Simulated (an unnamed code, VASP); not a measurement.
**Two plane-wave programs on Te**

```
Te
1.0
     5.39242    0.00000    0.00000
    -2.69621    4.66997    0.00000
     0.00000    0.00000    3.22391
Te
3
Direct
  0.00000 0.00000 0.00000
  0.33333 0.66667 0.50000
  0.66667 0.33333 0.50000
```

Alike in both runs: functional LDA; k mesh 7 × 7 × 9; occupations fermi-dirac, width 0.1 eV; no spin polarisation.

The unnamed code relaxed the structure, and its values are those at the end. VASP's run is a single point on that final structure, the one shown.

|  | VASP | unnamed code |
| --- | --- | --- |
| version | VASP 6.6.1 | unnamed code |
| potentials or method | VASP PAW LDA potentials, release 64 (Te) | plane waves (420 eV) with PAW, scalar-relativistic |
| plane-wave cutoff (eV) | 520 | 420 |
| valence electrons in the cell | 18 | 48 |

|  | VASP | unnamed code | unnamed code less VASP |
| --- | --- | --- | --- |
| pressure (GPa) | 0.0 | 0.0 | -0.04 |

The unnamed code warns that its potentials were made for another functional, while VASP's fit it. LDA's correlation is that of Perdew and Zunger in VASP and of Perdew and Wang (1992) in the unnamed code. VASP's potentials hold 18 valence electrons a cell and the unnamed code's 48, so a difference there can come from the potentials and not from the codes.

Spin-orbit coupling is off throughout.
